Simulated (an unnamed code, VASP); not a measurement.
## Si in VASP and in the unnamed code

```
CELL_PARAMETERS angstrom
3.86763 0.00000 0.00000
0.00000 3.86763 0.00000
0.00000 0.00000 5.46966
ATOMIC_POSITIONS crystal
Si 0.00000 0.00000 0.00000
Si 0.00000 0.50000 0.25000
Si 0.50000 0.50000 0.50000
Si 0.50000 0.00000 0.75000
```

Alike in both runs: task single point; functional PBE; k mesh 6 × 6 × 4; occupations gaussian, width 0.1 eV; no spin polarisation.

|  | VASP | unnamed code |
| --- | --- | --- |
| version | VASP 6.6.1 | unnamed code |
| potentials or method | VASP PAW PBE potentials, release 64 (Si) | scalar-relativistic, plane waves, PAW |
| plane-wave cutoff (eV) | 500 | 420 |
| valence electrons in the cell | 16 | 16 |

```tsv
	VASP	unnamed code	unnamed code less VASP
gap on the k mesh at the Fermi level (eV)	0.65	0.65	-0.002
least direct gap on the mesh (eV)	0.75	0.75	-0.001
```

With one functional, cell and mesh, what is left measures potentials, basis and numerics.

How long it took:

- unnamed code: 0.45 s of wall time on 6 threads of an Arm Neoverse V2, started by `dft run input.yaml --threads 6 --pin off --max-ram 18432MiB --backend cpu --events-out ev --progress --plain --runs-dir out`.

Each run was timed once on a host shared with other jobs, which can slow it. A run may also have computed things that aren't shown. The unnamed code was a development build. These times show the scale of the cost.
